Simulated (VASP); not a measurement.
Input of a VASP 6.6.1 run:

Contents of INCAR:

```
SYSTEM = TiCo
PREC     = Accurate       ! precision mode
ENCUT    = 600            ! plane-wave cutoff, eV
EDIFF    = 1E-6           ! SCF threshold, eV
ISMEAR   = 0              ! smearing method
SIGMA    = 0.1            ! smearing width, eV
LREAL    = .False.        ! projectors in reciprocal space
LASPH    = .True.         ! aspherical terms in the spheres
NELM     = 120            ! most SCF steps
ALGO     = Normal         ! electronic algorithm
ISIF     = 2              ! what is computed and relaxed
LWAVE    = .False.        ! write WAVECAR
LCHARG   = .False.        ! write CHGCAR
GGA      = PE             ! functional
NBANDS   = 18             ! bands
GGA_COMPAT= .False.
```

File KPOINTS:

```
Automatic mesh
0
Gamma
  14 14 14
  0 0 0
```

The input POSCAR:

```
TiCo
1.0
    2.9716371458      0.0000000000      0.0000000000
    0.0000000000      2.9716371458      0.0000000000
    0.0000000000      0.0000000000      2.9716371458
Co Ti
1 1
Direct
    0.0000000000      0.0000000000      0.0000000000
    0.5000000000      0.5000000000      0.5000000000
```

Potentials or basis: VASP PAW PBE potentials, release 64 (Co, Ti_sv).

Command:

```bash
$ cat potpaw_PBE.64/Co/POTCAR potpaw_PBE.64/Ti_sv/POTCAR > POTCAR
$ mpirun -np 1 vasp_std > vasp.out
```

Question: What does it give for the band gap on the k mesh?

Answer: Zero (an odd number of electrons rules out a gap without spin polarisation).

Question: Predict the pressure.

Answer: -0.5 GPa.

Caveat: the run has no spin polarisation. Spin polarisation is off, so any magnetic state and its effect on volume and gap are missing.

The PBE single point behind this (2 atoms in its input) took 84 s of wall time on one MPI rank of Intel Xeon 8259CL. The host was shared with other jobs.
